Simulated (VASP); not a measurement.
PtS2:

```xyz
3
Lattice="3.5766 0.0000 0.0000 -1.7883 3.0974 0.0000 0.0000 0.0000 6.3342" Properties=species:S:1:pos:R:3 pbc="T T T"
Pt    0.0000    0.0000    0.0000
S     0.0000    2.0649    1.1969
S     1.7883    1.0325    5.1373
```

* Program: VASP 6.6.1
* Task: relaxation of the atoms
* Functional: PBE
* Potentials or basis: VASP PAW PBE potentials, release 64 (Pt, S)
* Cutoff: 520 eV
* k mesh: 9 × 9 × 4
* Occupations: gaussian, width 0.05 eV
* Spin: no spin polarisation

At the start: pressure 1.6 GPa; volume 23.39 Å³/atom.

Question: How do energy, volume and symmetry change on relaxing?

Answer: Over 3 steps the energy falls by 3.2 meV/atom at a fixed cell; space group P-3m1 (No. 164, to 0.1 Å) before and after.

The path:
```
step  energy change (eV)  largest force (eV/Å)  pressure (GPa)
   1              0.0000                0.3478            1.55
   2             -0.0081                0.1337            0.52
   3             -0.0095                0.0029           -0.11
```

Final structure:
```
Pt S
1.0
     3.57659    0.00000    0.00000
    -1.78830    3.09742    0.00000
     0.00000    0.00000    6.33420
Pt S
1 2
Direct
  0.00000 0.00000 0.00000
  0.33333 0.66667 0.19326
  0.66667 0.33333 0.80674
```

Caveat: this functional lacks dispersion, which binds layers or chains, so the pressure and a relaxed spacing across them are unreliable.

Cost: the PBE relaxation behind this (3 atoms in its input) took 1.9 min on one MPI rank of Intel Xeon 8481C. Command: `mpirun -np 1 vasp_std > vasp.out`. The host was shared with other jobs, which can slow a run.
